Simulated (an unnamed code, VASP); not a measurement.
## Two plane-wave programs on AlGaN

```xyz
6
Lattice="4.1637 0.0000 0.0000 0.0000 4.1637 0.0000 0.0000 0.0000 5.0307" Properties=species:S:1:pos:R:3 pbc="T T T"
Al    2.0818    0.0000    0.0000
Al    0.0000    2.0818    2.5154
Ga    2.0818    2.0818    0.0000
Ga    2.0818    2.0818    2.5154
N     0.0000    2.0818    0.0000
N     2.0818    0.0000    2.5154
```

Alike in both runs: task relaxation of cell and atoms; functional PBE; k mesh 4 × 4 × 4; occupations gaussian, width 0.1 eV; no spin polarisation.

|  | VASP | unnamed code |
| --- | --- | --- |
| version | VASP 6.6.1 | unnamed code |
| potentials or method | VASP PAW PBE potentials, release 64 (Al, Ga_d, N), cutoff 600 eV | scalar-relativistic, plane waves, PAW |
| valence electrons in the cell | 42 | 42 |

The unnamed code gave:

```
gap on the k mesh at the Fermi level, each at its own relaxed structure (eV) : none
relaxed volume (Å³/atom)                                                     : 19.23
relaxed cell length with the largest relative difference (Å)                 : 5.291
```

Task: Which values does VASP return?

Result: gap on the k mesh at the Fermi level, each at its own relaxed structure (eV): none; relaxed volume (Å³/atom): 18.62; relaxed cell length with the largest relative difference (Å): 5.186.

A gap of «none» marks a metal or a gap that the smearing closes.

The k mesh is coarse, so the values compare programs but aren't converged. Noted on VASP's run: the volume moved by over 15 %.

Run times:

- unnamed code: 99 s of wall time on 1 thread of an Intel Xeon at 2.5 GHz (Skylake/Cascade Lake), started by `dft run input.yaml --threads 1 --pin off --max-ram 2560MiB --backend cpu --events-out ev --progress --plain --runs-dir out`.

Each time is that of a single run on a host shared with other jobs, which can slow it. The unnamed code's time covers its whole relaxation, of 13 steps. The unnamed code was a development build. These times show the scale of the cost.
